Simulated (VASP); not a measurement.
SnO2, 6 atoms in the cell. The structure is monoclinic, space group C2/c (No. 15). Conventional cell: a = 5.490 Å, b = 5.808 Å, c = 5.622 Å, α = 90.00°, β = 114.19°, γ = 90.00°. Sn (site symmetry 2) has 6 O at 1.80 to 2.31 Å within 2.4 Å. O (site symmetry 1) has 3 Sn at 1.80 to 2.31 Å and 1 O at 1.98 Å within 2.4 Å. 

* Program: VASP 6.6.1
* Task: relaxation of cell and atoms
* Functional: PBE
* Potentials or basis: VASP PAW PBE potentials, release 64 (Sn_d, O)
* Cutoff: 600 eV
* k mesh: 4 × 4 × 4
* Occupations: gaussian, width 0.1 eV
* Spin: no spin polarisation
* Dipole correction: no
* Further INCAR settings: ALGO = Normal; EDIFF = 1e-07; IBRION = 2; EDIFFG = -0.04; NSW = 90; ISIF = 3

Potentials or basis: VASP PAW PBE potentials, release 64 (Sn_d, O).

The run is started by

```sh
$ cat potpaw_PBE.64/Sn_d/POTCAR potpaw_PBE.64/O/POTCAR > POTCAR
$ mpirun -np 1 vasp_std > vasp.out
```

Hardware: 1 thread of Oxide Virtual Turin-like Processor (shared host).

Estimate the wall time of this run.

Wall time 28 min on 1 thread of Oxide Virtual Turin-like Processor, on a shared host, peak memory 0.23 GiB. Counts: scf iterations 275, k points 24, ion steps 29.
